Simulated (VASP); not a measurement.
Here is a VASP 6.6.1 calculation.

Contents of INCAR:

```
PREC = Accurate
ENCUT = 520
EDIFF = 1E-6
ISMEAR = -1
SIGMA = 0.02
LREAL = Auto
LASPH = T
NELM = 60
ALGO = Normal
ISIF = 2
LWAVE = F
LCHARG = F
GGA = PE
NBANDS = 74
```

Contents of KPOINTS:

```
regular mesh
0
Gamma
  2 2 1
```

File POSCAR:

```
Si10H5Cl
1.0
    7.6791800000      0.0000000000      0.0000000000
    0.0000000000      7.6791800000      0.0000000000
    0.0000000000      0.0000000000     18.2543620000
H Si Cl
10 20 2
Direct
    0.4093920100      0.0000000000      0.0547814300
    0.0906079700      0.0000000000      0.0547814300
    0.9093919800      0.0000000000      0.0547814300
    0.5906079500      0.0000000000      0.0547814300
    0.4093920100      0.4999999800      0.0547814300
    0.0906079700      0.4999999800      0.0547814300
    0.9093919800      0.4999999800      0.0547814300
    0.5906079500      0.4999999800      0.0547814300
    0.2496117021      0.4738465741      0.4717147250
    0.7495024888      0.4740439541      0.4716631574
    0.2499999900      0.0000000000      0.1021947500
    0.7499999700      0.0000000000      0.1021947500
    0.2499999900      0.4999999800      0.1021947500
    0.7499999700      0.4999999800      0.1021947500
    0.2503021128      0.2500724237      0.1734063521
    0.7502652109      0.2500879003      0.1733997007
    0.2499476739      0.7498927076      0.1795008667
    0.7499249885      0.7498758483      0.1795040685
    0.0002712862      0.2513535385      0.2458325915
    0.5002902974      0.2512876489      0.2458596197
   -0.0000873415      0.7492908125      0.2568961987
    0.4999015426      0.7493067534      0.2569129524
   -0.0003958825      0.0116235048      0.3260762462
    0.4996540354      0.0115990371      0.3261383826
   -0.0002020332      0.4883717646      0.3273351089
    0.4997398942      0.4883508510      0.3273198350
    0.2495752565      0.0938469345      0.3925911243
    0.7496590665      0.0940127544      0.3926171738
    0.2497333946      0.4091499058      0.3941912433
    0.7497129268      0.4092763825      0.3941503685
    0.7506178867      0.9936899598      0.4989775227
    1.2501481033      0.9929786160      0.4988705581
```

Potentials or basis: VASP PAW PBE potentials, release 64 (H, Si, Cl).

Launch:

```bash
$ cat potpaw_PBE.64/H/POTCAR potpaw_PBE.64/Si/POTCAR potpaw_PBE.64/Cl/POTCAR > POTCAR
$ mpirun -np 1 vasp_std > vasp.out
```

Q: Estimate the band gap on the k mesh.

A: 1.30 eV.

Q: Estimate the largest force.

A: 0.636 eV/Å.

Forces on the atoms (eV/Å):
```
H   -0.630 -0.083  0.004
H    0.630 -0.080  0.005
H   -0.630 -0.083  0.004
H    0.630 -0.080  0.005
H   -0.630  0.083  0.000
H    0.629  0.080  0.001
H   -0.629  0.083  0.001
H    0.629  0.080  0.001
H    0.003  0.002 -0.010
H    0.003  0.001 -0.010
Si   0.000 -0.246  0.014
Si   0.000 -0.246  0.015
Si   0.002  0.240 -0.005
Si  -0.001  0.241 -0.006
Si  -0.003 -0.001  0.004
Si  -0.002 -0.003  0.005
Si  -0.001 -0.003 -0.001
Si   0.000 -0.002 -0.001
Si  -0.005 -0.001 -0.008
Si  -0.007 -0.001 -0.010
Si  -0.001  0.007 -0.005
Si   0.000  0.007 -0.006
Si   0.004  0.010 -0.001
Si   0.004  0.008 -0.003
Si   0.002  0.007 -0.012
Si   0.001  0.007 -0.011
Si   0.002 -0.021  0.018
Si   0.003 -0.021  0.016
Si   0.000 -0.003  0.011
Si   0.001 -0.003  0.012
Cl  -0.005  0.009 -0.013
Cl   0.000  0.012 -0.013
```

Caveat: there is no dipole correction, which matters where the two faces differ.

The PBE single point behind this (32 atoms in its input) took 8.4 min on one MPI rank of Intel Xeon 6975P-C (Granite Rapids). The host was shared with other jobs.
